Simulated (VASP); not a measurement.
Here is a VASP 6.6.1 calculation.

The input INCAR:

```
SYSTEM = Na
PREC = Accurate
ENCUT = 520
EDIFF = 1E-6
ISMEAR = -1
SIGMA = 0.05
LREAL = .False.
LASPH = .True.
NELM = 80
ALGO = Normal
ISIF = 2
LWAVE = .False.
LCHARG = .True.
LELF = .True.
LVHAR = .True.
NBANDS = 14
```

KPOINTS

```
regular mesh
0
Gamma
  12 12 7
  0 0 0
```

File POSCAR:

```
Na
1.0
    3.5250413223      0.0000000000      0.0000000000
   -1.7625206612      3.0527753345      0.0000000000
    0.0000000000      0.0000000000      5.7105669422
Na
2
Direct
    0.3333333333      0.6666666667      0.2500000000
    0.6666666667      0.3333333333      0.7500000000
```

Potentials or basis: VASP PAW LDA potentials, release 64 (Na_pv).

Run with:

```sh
$ cat potpaw_LDA.64/Na_pv/POTCAR > POTCAR
$ mpirun -np 1 vasp_std > vasp.out
```

Problem. Estimate the pressure.

Solution. 0.9 GPa.

Problem. What does it give for the band gap on the k mesh?

Solution. Zero (bands 7 and 8 overlap by 4.31 eV).

Timing: a run of the LDA single point behind this (2 atoms in its input) took 18 s (wall time) on one MPI rank of Intel Xeon 6975P-C (Granite Rapids). The host was shared with other jobs.
